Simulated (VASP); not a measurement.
A run of VASP 6.6.1 is set up as follows.

File INCAR:

```
ALGO = Normal
DIPOL = 0.5 0.5 0.500
EDIFF = 1E-7
EDIFFG = -0.02
ENCUT = 450
GGA = PE
GGA_COMPAT = F
IBRION = 2
IDIPOL = 3
ISIF = 2
ISMEAR = 0
KPAR = 4
LASPH = T
LCHARG = F
LDIPOL = T
LREAL = F
LWAVE = F
NELM = 120
NELMDL = -8
NELMIN = 4
NSW = 80
PREC = Accurate
SIGMA = 0.05
```

File KPOINTS:

```
k-points
0
Gamma
  7 5 1
```

File POSCAR:

```
AlP
1.0
    3.8938964361      0.0000000000      0.0000000000
    0.0000000000      5.5068011504      0.0000000000
    0.0000000000      0.0000000000     26.6816893082
Al P
7 7
Direct
    0.5000000000      0.5000000000      0.2810916473
    0.0000000000      0.0000000000      0.3540610982
    0.5000000000      0.5000000000      0.4270305491
    0.0000000000      0.0000000000      0.5000000000
    0.5000000000      0.5000000000      0.5729694509
    0.0000000000      0.0000000000      0.6459389018
    0.5000000000      0.5000000000      0.7189083527
    0.0000000000      0.7500000000      0.2810916473
    0.5000000000      0.2500000000      0.3540610982
    0.0000000000      0.7500000000      0.4270305491
    0.5000000000      0.2500000000      0.5000000000
    0.0000000000      0.7500000000      0.5729694509
    0.5000000000      0.2500000000      0.6459389018
    0.0000000000      0.7500000000      0.7189083527
```

Potentials or basis: VASP PAW PBE potentials, release 64 (Al, P).

Launch:

```console
$ cat potpaw_PBE.64/Al/POTCAR potpaw_PBE.64/P/POTCAR > POTCAR
$ mpirun -np 4 vasp_std > vasp.out
```

Problem. Predict the energy gained by relaxing.

Solution. 100.6 meV/atom.

Problem. Predict the band gap on the k mesh.

Solution. 1.23 eV (least direct gap 1.58 eV).

Step by step:
```csv
step,energy change (eV),largest force (eV/Å),pressure (GPa)
1,0.0000,2.0801,-0.79
2,-0.5390,1.4466,-0.59
3,-0.8442,0.9148,-0.30
4,-1.1620,0.5572,-0.44
5,-1.3187,0.5078,-0.62
6,-1.3667,0.3035,-0.62
7,-1.3676,0.2745,-0.63
8,-1.3807,0.1777,-0.60
9,-1.3831,0.1797,-0.58
10,-1.3931,0.1696,-0.54
11,-1.3989,0.1531,-0.45
12,-1.4032,0.0655,-0.43
13,-1.4038,0.0764,-0.41
14,-1.4061,0.0496,-0.41
15,-1.4069,0.0636,-0.40
16,-1.4079,0.0250,-0.39
17,-1.4079,0.0249,-0.39
18,-1.4082,0.0245,-0.37
19,-1.4082,0.0252,-0.37
20,-1.4084,0.0133,-0.34
```

A run of the PBE relaxation behind this (14 atoms in its input) took 23 min of wall time on 4 MPI ranks of Intel Xeon Platinum 8259CL (Skylake/Cascade Lake). The host was shared with other jobs, which can slow a run.
